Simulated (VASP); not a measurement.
# SiB5C in VASP: a series of runs

SiB5C is run at these levels: PBE; tasks: single point.

Program: VASP 6.6.1. These are calculated values, not measurements. Logs are shortened: lines on timing, memory, paths and dates and some standing lists are left out, and cuts for length are marked.

## Step 1: The cell of the first run

The typed cell holds 14 atoms: a = 5.255 Å, b = 5.257 Å, c = 5.269 Å, α = 69.23°, β = 69.21°, γ = 71.07°.

## Step 2: Single point, PBE

File INCAR:

```
PREC = Accurate ; ENCUT = 520
EDIFF = 1E-6 ; ISMEAR = 0
SIGMA = 0.1 ; LREAL = False
LASPH = True ; NELM = 80
ALGO = Normal ; ISIF = 2
LWAVE = False ; LCHARG = False
GGA = PE ; NBANDS = 36
```

File KPOINTS:

```
regular mesh
0
Gamma
  4 4 4
```

File POSCAR:

```
SiB5C
1.0
   -4.2765250221      3.0541448324      0.0015791169
   -4.2776692291     -3.0557508542      0.0000523553
   -2.2964349089      0.0007582279      4.7427815622
Si B C
2 10 2
Direct
    0.6029241165      0.6028019203      0.5885222094
    0.3970252798      0.3971736016      0.4114485250
    0.9855781181      0.6769547161      0.9840192045
    0.6769003279      0.9855839292      0.9841698461
    0.9865808186      0.9865322045      0.6753573261
    0.8262171555      0.2830867253      0.8143168633
    0.2831775063      0.8262499115      0.8142223931
    0.3230901200      0.0143766897      0.0158989582
    0.0144600792      0.3230296218      0.0159259106
    0.0134723047      0.0135396480      0.3246080575
    0.7168485334      0.1737711617      0.1857770093
    0.1737345080      0.7169031843      0.1857148888
    0.8223184628      0.8224347038      0.2675027760
    0.1776726692      0.1775619820      0.7325160322
```

Potentials or basis: VASP PAW PBE potentials, release 64 (Si, B, C).

Command:

```console
> cat potpaw_PBE.64/Si/POTCAR potpaw_PBE.64/B/POTCAR potpaw_PBE.64/C/POTCAR > POTCAR
> mpirun -np 1 vasp_std > vasp.out
```

OUTCAR:

```text
PREC = Accurate
   ENCUT = 520
   EDIFF = 1E-6
   ISMEAR = 0
   LREAL = False
   LASPH = True
   NELM = 80
   ISIF = 2
   GGA = PE

 ion  position               nearest neighbor table
   1  0.603  0.603  0.589-  13 1.90   7 1.98   6 1.98   2 2.32
   2  0.397  0.397  0.411-  14 1.90  11 1.98  12 1.98   1 2.32
   3  0.986  0.677  0.984-  13 1.74   9 1.77   7 1.78  12 1.79   5 1.85   4 1.89
   4  0.677  0.986  0.984-  13 1.74   8 1.77   6 1.78  11 1.79   5 1.85   3 1.89
   5  0.987  0.987  0.675-  10 1.76  14 1.79   7 1.79   6 1.79   4 1.85   3 1.85
   6  0.826  0.283  0.814-  14 1.69  11 1.76   4 1.78   9 1.79   5 1.79   1 1.98
   7  0.283  0.826  0.814-  14 1.69  12 1.76   3 1.78   8 1.79   5 1.79   1 1.98
   8  0.323  0.014  0.016-  14 1.74   4 1.77  12 1.78   7 1.79  10 1.85   9 1.89
   9  0.014  0.323  0.016-  14 1.74   3 1.77  11 1.78   6 1.79  10 1.85   8 1.89
  10  0.013  0.014  0.325-   5 1.76  13 1.79  11 1.79  12 1.79   8 1.85   9 1.85
  11  0.717  0.174  0.186-  13 1.69   6 1.76   9 1.78   4 1.79  10 1.79   2 1.98
  12  0.174  0.717  0.186-  13 1.69   7 1.76   8 1.78   3 1.79  10 1.79   2 1.98
  13  0.822  0.822  0.268-  12 1.69  11 1.69   4 1.74   3 1.74  10 1.79   1 1.90
  14  0.178  0.178  0.733-   6 1.69   7 1.69   9 1.74   8 1.74   5 1.79   2 1.90

  LATTYP: Found a triclinic cell.
 ALAT       =     5.2551374307
 B/A-ratio  =     1.1626519887
 C/A-ratio  =     1.0027323410
 COS(alpha) =     0.0002871839
 COS(beta)  =     0.3549975588
 COS(gamma) =     0.5810208104

  Lattice vectors:

 A1 = (   4.2765250221,  -3.0541448324,  -0.0015791169)
 A2 = (  -0.0011442070,  -6.1098956866,  -0.0015267616)
 A3 = (   2.2964349089,  -0.0007582279,  -4.7427815622)

Analysis of symmetry for initial positions (statically):
=====================================================================
 Subroutine PRICEL returns:
 Original cell was already a primitive cell.

 Routine SETGRP: Setting up the symmetry group for a
 triclinic supercell.

 Subroutine GETGRP returns: Found  1 space group operations
 (whereof  1 operations were pure point group operations)
 out of a pool of  2 trial point group operations.

The static configuration has the point symmetry C_1 .

Analysis of symmetry for dynamics (positions and initial velocities):
=====================================================================
 Subroutine PRICEL returns:
 Original cell was already a primitive cell.

 Routine SETGRP: Setting up the symmetry group for a
 triclinic supercell.

 Subroutine GETGRP returns: Found  1 space group operations
 (whereof  1 operations were pure point group operations)
 out of a pool of  2 trial point group operations.

The dynamic configuration has the point symmetry C_1 .

 Subroutine INISYM returns: Found  1 space group operations
 (whereof  1 operations are pure point group operations),
 and found     1 'primitive' translations

----------------------------------------------------------------------------------------

                                     Primitive cell

  volume of cell :     123.9298

  direct lattice vectors                    reciprocal lattice vectors
    -4.276525022  3.054144832  0.001579117    -0.116943257  0.163704971 -0.056649605
    -4.277669229 -3.055750854  0.000052355    -0.116881785 -0.163632891 -0.056567509
    -2.296434909  0.000758228  4.742781562     0.000040227 -0.000052700  0.210866220

  length of vectors
     5.255137431  5.257001742  5.269496258     0.209007705  0.208894609  0.210866230

  position of ions in fractional coordinates (direct lattice)
     0.602924116  0.602801920  0.588522209
     0.397025280  0.397173602  0.411448525
     0.985578118  0.676954716  0.984019205
     0.676900328  0.985583929  0.984169846
     0.986580819  0.986532205  0.675357326
     0.826217155  0.283086725  0.814316863
     0.283177506  0.826249911  0.814222393
     0.323090120  0.014376690  0.015898958
     0.014460079  0.323029622  0.015925911
     0.013472305  0.013539648  0.324608058
     0.716848533  0.173771162  0.185777009
     0.173734508  0.716903184  0.185714889
     0.822318463  0.822434704  0.267502776
     0.177672669  0.177561982  0.732516032

  ion indices of the primitive-cell ions
   primitive index   ion index
                 1           1
                 2           2
                 3           3
                 4           4
                 5           5
                 6           6
                 7           7
                 8           8
                 9           9
                10          10
                11          11
                12          12
                13          13
                14          14

----------------------------------------------------------------------------------------

 KPOINTS: regular mesh

Automatic generation of k-mesh.
 Grid dimensions read from file:
 generate k-points for:    4    4    4

 Generating k-lattice:

  Cartesian coordinates                     Fractional coordinates (reciprocal lattice)
    -0.029235814  0.040926243 -0.014162401     0.250000000 -0.000000000  0.000000000
    -0.029220446 -0.040908223 -0.014141877    -0.000000000  0.250000000  0.000000000
     0.000010057 -0.000013175  0.052716555    -0.000000000 -0.000000000  0.250000000

  Length of vectors
     0.052251926  0.052223652  0.052716557

  Shift w.r.t. Gamma in fractional coordinates (k-lattice)
     0.000000000  0.000000000  0.000000000

 Subroutine IBZKPT returns following result:
 ===========================================

 Found     36 irreducible k-points:

 Following reciprocal coordinates:
            Coordinates               Weight
  0.000000  0.000000  0.000000      1.000000
  0.250000 -0.000000  0.000000      2.000000
  0.500000 -0.000000  0.000000      1.000000
  0.000000  0.250000  0.000000      2.000000
  0.250000  0.250000  0.000000      2.000000
  0.500000  0.250000  0.000000      2.000000
[... 16 lines left out ...]
  0.000000 -0.250000  0.250000      2.000000
  0.250000 -0.250000  0.250000      2.000000
 [... further k-points ...]
   k-points           NKPTS =     36   k-points in BZ     NKDIM =     36   number of bands    NBANDS=     36
   number of dos      NEDOS =    301   number of ions     NIONS =     14
   total plane-waves  NPLWV =  64000
   dimension x,y,z NGX =    40 NGY =   40 NGZ =   40
   dimension x,y,z NGXF=    80 NGYF=   80 NGZF=   80
   ions per type =               2  10   2
   NGX,Y,Z   is equivalent  to a cutoff of  12.65, 12.65, 12.62 a.u.
   NGXF,Y,Z  is equivalent  to a cutoff of  25.31, 25.30, 25.24 a.u.
 SYSTEM =  unknown system
   PREC   = accura    normal or accurate (medium, high low for compatibility)
   ISTART =      0    job   : 0-new  1-cont  2-samecut
   ICHARG =      2    charge: 1-file 2-atom 10-const
   ISPIN  =      1    spin polarized calculation?
   LNONCOLLINEAR =      F non collinear calculations
   LSORBIT =      F    spin-orbit coupling
   LASPH  =      T    aspherical Exc in radial PAW
   ENCUT  =  520.0 eV  38.22 Ry    6.18 a.u.   9.77  9.77  9.80*2*pi/ulx,y,z
   NELM   =     80;   NELMIN=  2; NELMDL= -5     # of ELM steps
   EDIFF  = 0.1E-05   stopping-criterion for ELM
   LREAL  =      F    real-space projection
   EDIFFG = 0.1E-04   stopping-criterion for IOM
   NSW    =      0    number of steps for IOM
   IBRION =     -1    ionic relax: 0-MD 1-quasi-New 2-CG
   NFREE  =      0    steps in history (QN), initial steepest desc. (CG)
   ISIF   =      2    stress and relaxation
   ISYM   =      2    0-nonsym 1-usesym 2-fastsym
   POTIM  = 0.5000    time-step for ionic-motion
   TEBEG  =    0.0;   TEEND  =   0.0 temperature during run
   PSTRESS=    0.0 pullay stress
   NELECT =      46.0000    total number of electrons
   NUPDOWN=      -1.0000    fix difference up-down
   EMIN   =  10.00;   EMAX   =-10.00  energy-range for DOS
   EFERMI =   0.00;   METHOD = LEGACY
   ISMEAR =     0;   SIGMA  =   0.10  broadening in eV -4-tet -1-fermi 0-gaus
   EFERMI_NEDOS =   21; number of points for ismear=-14 and -15
   IALGO  =     38    algorithm
   IMIX   =      4    mixing-type and parameters
     AMIX     =   0.40;   BMIX     =  1.00
     AMIX_MAG =   1.60;   BMIX_MAG =  1.00
  volume/ion in A,a.u.               =       8.85        59.74
  Fermi-wavevector in a.u.,A,eV,Ry     =   1.176528  2.223315 18.833421  1.384217
  Thomas-Fermi vector in A             =   2.312890
   LORBIT       =      0    0 simple, 1 ext, 2 COOP (PROOUT), +10 PAW based schemes
   GGA     = PE    functional components
   LHFCALC =     F    Hartree Fock is set to
   AEXX    =    0.0000 exact exchange contribution
   IVDW    =     0    specifies the selected vdW correction
   LEPSILON=     F    determine dielectric tensor
   LRPA    =     F    only Hartree local field effects (RPA)
 non-spin polarized calculation
 Gauss-broadening in eV      SIGMA  =   0.10
  energy-cutoff  :      520.00
  volume of cell :      123.93
 maximum number of plane-waves:      3356
   NGX = 19   NGY = 19   NGZ = 19

 number of electron      46.0000002 magnetization

 Free energy of the ion-electron system (eV)
  ---------------------------------------------------
  ext. energy  EPLUGINS =         0.00000000
  ---------------------------------------------------
  free energy    TOTEN  =       -96.10728724 eV

  energy without entropy =      -96.10728724  energy(sigma->0) =      -96.10728724

 E-fermi :   5.8458     XC(G=0): -11.0298

 val. band max:        5.3546343041   @ k =   0.2500   0.2500   0.0000
 cond. band min:       7.8633056840   @ k =  -0.0000   0.0000   0.5000
 fundamental gap:      2.5086713799
 Fermi energy:         5.8458189120

 k-point     1 :       0.0000    0.0000    0.0000
  band No.  band energies     occupation
      1     -11.1715      2.00000
      2      -8.3711      2.00000
      3      -5.4569      2.00000
      4      -5.1046      2.00000
      5      -4.3243      2.00000
      6      -3.3154      2.00000
[... 27 lines left out ...]
     34      13.2664      0.00000
     35      13.4559      0.00000

 k-point     2 :       0.2500   -0.0000    0.0000
  band No.  band energies     occupation
      1     -11.0712      2.00000
      2      -8.5164      2.00000
      3      -5.9791      2.00000
      4      -5.2133      2.00000
      5      -3.9164      2.00000
      6      -3.1484      2.00000
[... 27 lines left out ...]
     34      13.0592      0.00000
     35      13.1884      0.00000

 k-point     3 :       0.5000   -0.0000    0.0000
  band No.  band energies     occupation
      1     -10.9560      2.00000
      2      -8.6901      2.00000
      3      -6.2789      2.00000
      4      -5.2617      2.00000
      5      -3.8773      2.00000
      6      -3.1851      2.00000
[... 27 lines left out ...]
     34      13.1180      0.00000
     35      13.5159      0.00000
[... 723 lines left out ...]
 k-point    23 :       0.0000   -0.2500    0.2500
  band No.  band energies     occupation
      1     -10.9398      2.00000
      2      -8.7583      2.00000
      3      -6.0373      2.00000
      4      -5.5371      2.00000
      5      -3.8546      2.00000
      6      -3.1972      2.00000
[... 27 lines left out ...]
     34      13.1044      0.00000
     35      13.2469      0.00000

 k-point    24 :       0.2500   -0.2500    0.2500
  band No.  band energies     occupation
      1     -10.9149      2.00000
      2      -8.6446      2.00000
      3      -6.1792      2.00000
      4      -5.8473      2.00000
      5      -4.3953      2.00000
      6      -2.6341      2.00000
[... 27 lines left out ...]
     34      13.2887      0.00000
     35      13.4660      0.00000

 [... further k-points ...]

 [bands above 35 left out]

------------------------ aborting loop because EDIFF is reached ----------------------------------------

  FORCE on cell =-STRESS in cart. coord.  units (eV):
  Direction    XX          YY          ZZ          XY          YZ          ZX
  --------------------------------------------------------------------------------------
  -------------------------------------------------------------------------------------
  Total        0.0327878      0.0354302      0.1435149     -0.0520556     -0.0697003      0.0072417
  in kB        0.4238836      0.4580448      1.8553743     -0.6729798     -0.9010927      0.0936218
  external PRESSURE =       0.9124343 kB  Pullay stress =       0.0000000 kB

 VOLUME and BASIS-vectors are now :
 -----------------------------------------------------------------------------
  energy-cutoff  :      520.00
  volume of cell :      123.93
      direct lattice vectors                 reciprocal lattice vectors
    -4.276525022  3.054144832  0.001579117    -0.116943257  0.163704971 -0.056649605
    -4.277669229 -3.055750854  0.000052355    -0.116881785 -0.163632891 -0.056567509
    -2.296434909  0.000758228  4.742781562     0.000040227 -0.000052700  0.210866220

 POSITION                                       TOTAL-FORCE (eV/Angst)
 -----------------------------------------------------------------------------------
     -6.50851     -0.00015      2.79222         0.003229     -0.001199     -0.003077
     -4.34173     -0.00078      1.95206        -0.006744      0.002365      0.004883
     -9.37037      0.94224      4.66858         0.007710      0.004473      0.002746
     -9.37087     -0.94360      4.66882         0.010805     -0.002693     -0.003317
     -9.99011     -0.00092      3.20468         0.007391     -0.001172     -0.003902
     -6.61432      1.65896      3.86345         0.003080     -0.012322     -0.007975
     -6.61525     -1.65933      3.86217         0.002970      0.014181     -0.006982
     -1.47971      0.94284      0.07592        -0.012203      0.003750      0.000291
     -1.48023     -0.94292      0.07557        -0.009883     -0.007494     -0.001214
     -0.86097      0.00002      1.53957        -0.003325      0.001536      0.006577
     -4.23558      1.65850      0.88224        -0.000225     -0.013452      0.008343
     -4.23614     -1.65993      0.88112        -0.003439      0.011517      0.005414
     -7.64907     -0.00147      1.27005         0.009011     -0.000103      0.019602
     -3.20155      0.00061      3.47445        -0.008380      0.000612     -0.021389
 -----------------------------------------------------------------------------------
    total drift:                                0.000001      0.000001      0.000000

  FREE ENERGIE OF THE ION-ELECTRON SYSTEM (eV)
  ---------------------------------------------------
  free  energy   TOTEN  =       -96.1072872410 eV

  energy  without entropy=      -96.1072872410  energy(sigma->0) =      -96.10728724
```

Wall time 2.5 min (1 thread of Intel Xeon Platinum 8375C at 2.90GHz (Ice Lake), shared host); peak memory 0.3 GiB.

What came out:

```
Free energy            : -96.1073 eV
Pressure               : 0.1 GPa
Largest force          : 0.023 eV/Å
Band gap on the k mesh : 2.51 eV, indirect (least direct gap 2.69 eV)
```

Forces on the atoms (eV/Å):
```
Si   0.003 -0.001 -0.003
Si  -0.007  0.002  0.005
B    0.008  0.004  0.003
B    0.011 -0.003 -0.003
B    0.007 -0.001 -0.004
B    0.003 -0.012 -0.008
B    0.003  0.014 -0.007
B   -0.012  0.004  0.000
B   -0.010 -0.007 -0.001
B   -0.003  0.002  0.007
B    0.000 -0.013  0.008
B   -0.003  0.012  0.005
C    0.009  0.000  0.020
C   -0.008  0.001 -0.021
```

Levels at points of the mesh, in eV from the valence-band top:
| k point | band 20 | band 21 | band 22 | band 23 | band 24 | band 25 | band 26 | band 27 |
| --- | --- | --- | --- | --- | --- | --- | --- | --- |
| (0.00, 0.00, 0.00) | -1.00 | -0.98 | -0.31 | -0.01 | 3.51 | 4.14 | 4.29 | 5.61 |
| (0.50, 0.00, 0.00) | -1.36 | -1.11 | -0.86 | -0.34 | 2.71 | 2.98 | 3.80 | 5.26 |
| (0.00, 0.50, 0.00) | -1.36 | -1.11 | -0.85 | -0.34 | 2.70 | 2.98 | 3.80 | 5.27 |
| (0.50, 0.50, 0.00) | -1.41 | -1.34 | -0.33 | -0.19 | 2.75 | 3.96 | 4.05 | 5.05 |
| (0.00, 0.00, 0.50) | -1.60 | -1.48 | -0.36 | -0.19 | 2.51 | 3.66 | 4.01 | 4.96 |
| (0.50, 0.00, 0.50) | -1.67 | -0.94 | -0.64 | -0.34 | 2.55 | 3.77 | 4.67 | 4.88 |
| (0.00, 0.50, 0.50) | -1.67 | -0.93 | -0.64 | -0.34 | 2.55 | 3.77 | 4.67 | 4.87 |
| (0.50, 0.50, 0.50) | -0.89 | -0.73 | -0.52 | -0.06 | 2.94 | 2.98 | 3.61 | 4.00 |

A k mesh can miss the band edges. As with any semilocal functional, this PBE gap is likely too small.

## Step 3: Single point, PBE (volume scaled by 0.97, then relaxed in part)

File INCAR:

```
SYSTEM = SiB5C
PREC     = Accurate       ! precision mode
ENCUT    = 520            ! plane-wave cutoff, eV
EDIFF    = 1E-6           ! SCF threshold, eV
ISMEAR   = 0              ! smearing method
SIGMA    = 0.02           ! smearing width, eV
LREAL    = .False.        ! projectors in reciprocal space
LASPH    = .True.         ! aspherical terms in the spheres
NELM     = 100            ! most SCF steps
ALGO     = Normal         ! electronic algorithm
ISIF     = 2              ! what is computed and relaxed
LWAVE    = .False.        ! write WAVECAR
LCHARG   = .False.        ! write CHGCAR
GGA      = PE             ! functional
NBANDS   = 36             ! bands
```

File KPOINTS:

```
Automatic mesh
0
Gamma
  6 6 6
  0 0 0
```

File POSCAR:

```
SiB5C
1.0
    4.2264176914     -3.0277355986      0.0042371459
    4.2264176914      3.0277355986      0.0042371459
   -2.2636305060      0.0000000000      4.6966809219
Si B C
2 10 2
Direct
    0.3969655421      0.3969655421      0.5887604059
    0.6030344579      0.6030344579      0.4112395941
    0.0151962588      0.3233668376      0.9834462355
    0.3233668376      0.0151962588      0.9834462355
    0.0139425943      0.0139425943      0.6750473767
    0.1740663314      0.7164698394      0.8140530795
    0.7164698394      0.1740663314      0.8140530795
    0.6766331624      0.9848037412      0.0165537645
    0.9848037412      0.6766331624      0.0165537645
    0.9860574057      0.9860574057      0.3249526233
    0.2835301606      0.8259336686      0.1859469205
    0.8259336686      0.2835301606      0.1859469205
    0.1777903418      0.1777903418      0.2676352335
    0.8222096582      0.8222096582      0.7323647665
```

Potentials or basis: VASP PAW PBE potentials, release 64 (Si, B, C).

Command:

```console
> cat potpaw_PBE.64/Si/POTCAR potpaw_PBE.64/B/POTCAR potpaw_PBE.64/C/POTCAR > POTCAR
> mpirun -np 1 vasp_std > vasp.out
```

Run time: 4.8 min. Hardware: 1 thread of Intel Xeon Platinum 8375C at 2.90GHz (Ice Lake), shared host; peak memory 0.38 GiB.

The run converged. Its results:

- Free energy: -96.0349 eV
- Pressure: 6.4 GPa
- Largest force: 0.033 eV/Å
- Band gap on the k mesh: 2.45 eV, indirect (least direct gap 2.65 eV)

Forces in eV/Å, atoms in the order of the input:
```
Si  -0.004  0.000 -0.009
Si   0.004  0.000  0.009
B    0.012  0.005 -0.004
B    0.012 -0.005 -0.004
B    0.008  0.000 -0.007
B    0.000 -0.019 -0.010
B    0.000  0.019 -0.010
B   -0.012  0.005  0.004
B   -0.012 -0.005  0.004
B   -0.008  0.000  0.007
B    0.000 -0.019  0.010
B    0.000  0.019  0.010
C    0.018  0.000  0.028
C   -0.018  0.000 -0.028
```

Levels at points of the mesh, in eV from the valence-band top:
| k point | band 21 | band 22 | band 23 | band 24 | band 25 | band 26 |
| --- | --- | --- | --- | --- | --- | --- |
| (0.00, 0.00, 0.00) | -1.04 | -0.36 | -0.06 | 3.47 | 4.17 | 4.29 |
| (0.50, 0.00, 0.00) | -1.15 | -0.92 | -0.37 | 2.67 | 2.96 | 3.77 |
| (0.50, 0.50, 0.00) | -1.39 | -0.36 | -0.22 | 2.69 | 3.95 | 4.06 |
| (0.00, 0.00, 0.50) | -1.56 | -0.40 | -0.20 | 2.45 | 3.68 | 3.95 |
| (0.50, 0.00, 0.50) | -0.98 | -0.67 | -0.38 | 2.51 | 3.78 | 4.68 |
| (0.50, 0.50, 0.50) | -0.78 | -0.57 | -0.09 | 2.95 | 2.97 | 3.59 |

 A k mesh can miss the band edges.
